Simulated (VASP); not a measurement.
Input of a VASP 6.6.1 run:

Contents of INCAR:

```
SYSTEM = Ca2Zr2MoH2Se2
PREC = Accurate
ENCUT = 400
EDIFF = 1E-6
ISMEAR = -1
SIGMA = 0.05
LREAL = .FALSE.
LASPH = .TRUE.
NELM = 120
ALGO = Normal
ISIF = 2
LWAVE = .FALSE.
LCHARG = .FALSE.
GGA = PE
NBANDS = 46
GGA_COMPAT = .FALSE.
```

KPOINTS

```
regular mesh
0
G
  4 3 2
  0 0 0
```

Contents of POSCAR:

```
Ca2Zr2MoH2Se2
1.0
   -3.6328710000      0.0045360000     -0.0378910000
   -0.8714520000      6.4654800000      0.0884320000
   -0.0772720000     -0.1057980000     -7.1309390000
Ca H Zr Se Mo
2 2 2 2 1
Direct
    0.3346723031      0.9712322740      0.6241508929
    0.8159811071      0.2767899441      0.8689402263
    0.2934710776      0.1423657159      0.8600339692
    0.8243963183      0.0999489410      0.5937573556
    0.4286029170      0.4407955368      0.5956716553
    0.8662731056      0.7953405637      0.8415652697
    0.0051081050      0.2877532255      0.2518090594
    0.7427183408      0.7655422337      0.2224708541
    0.4447880678      0.4674047731      0.0996027415
```

Potentials or basis: VASP PAW PBE potentials, release 64 (Ca_sv, H, Zr_sv, Se, Mo_sv).

The run is started by

```bash
$ cat potpaw_PBE.64/Ca_sv/POTCAR potpaw_PBE.64/H/POTCAR potpaw_PBE.64/Zr_sv/POTCAR potpaw_PBE.64/Se/POTCAR potpaw_PBE.64/Mo_sv/POTCAR > POTCAR
$ mpirun -np 1 vasp_std > vasp.out
```

Task: Estimate the largest force.

Result: 4.580 eV/Å.

Task: Estimate the pressure.

Result: 7.4 GPa.

Task: Estimate the band gap on the k mesh.

Result: Zero (bands 36 and 37 overlap by 0.07 eV).

Stress tensor (GPa, compression positive):
```
 7.47  0.71 -0.92
 0.71  9.45  3.07
-0.92  3.07  5.18
```

Caveat: the k points lie up to 0.44 Å⁻¹ apart.

The PBE single point behind this (9 atoms in its input) took 2.2 min on one MPI rank of Intel Xeon 8481C. The host was shared with other jobs.
